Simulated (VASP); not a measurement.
A run of VASP 6.6.1 is set up as follows.

File INCAR:

```
SYSTEM = Si2Sn5
PREC = Accurate
ENCUT = 500
EDIFF = 1E-6
ISMEAR = 0
SIGMA = 0.2
LREAL = .False.
LASPH = .True.
NELM = 120
ALGO = Normal
ISIF = 2
LWAVE = .False.
LCHARG = .False.
GGA = PE
NBANDS = 48
GGA_COMPAT = .False.
```

Contents of KPOINTS:

```
regular mesh
0
Gamma
  3 3 3
  0 0 0
```

Contents of POSCAR:

```
Si2Sn5
1.0
    3.1335847107      1.8091759745      5.5665821535
   -3.1335847107      1.8091759745      5.5665821535
    0.0000000000     -3.6183519542      5.5665821518
Si Sn
2 5
Direct
    0.9057635440      0.9057635440      0.9057635440
    0.2334444186      0.2334444186      0.2334444186
    0.2078848707      0.7072636440      0.2078848707
    0.2078848707      0.2078848707      0.7072636440
    0.7072636440      0.2078848707      0.2078848707
    0.5426981350      0.5426981350      0.5426981350
    0.7460220669      0.7460220669      0.7460220669
```

Potentials or basis: VASP PAW PBE potentials, release 64 (Si, Sn_d).

Command:

```bash
$ cat potpaw_PBE.64/Si/POTCAR potpaw_PBE.64/Sn_d/POTCAR > POTCAR
$ mpirun -np 1 vasp_std > vasp.out
```

**Question.** Estimate the pressure.

**Answer.** -0.1 GPa.

**Question.** Predict the largest force.

**Answer.** 0.040 eV/Å.

**Question.** Estimate the band gap on the k mesh.

**Answer.** Zero (bands 39 and 40 overlap by 1.69 eV).

Stress tensor (GPa, compression positive):
```
-0.15  0.00  0.00
 0.00 -0.15  0.00
 0.00  0.00  0.01
```

Caveat: the k points lie up to 0.41 Å⁻¹ apart, too coarse for converged energies and pressures of a metal; spin-orbit coupling is left out, which moves the levels of the heavy elements.

Timing: the PBE single point behind this (7 atoms in its input) took 1.7 min (wall time) on one MPI rank of Intel Xeon 8481C. The host was shared, so the time is rough.
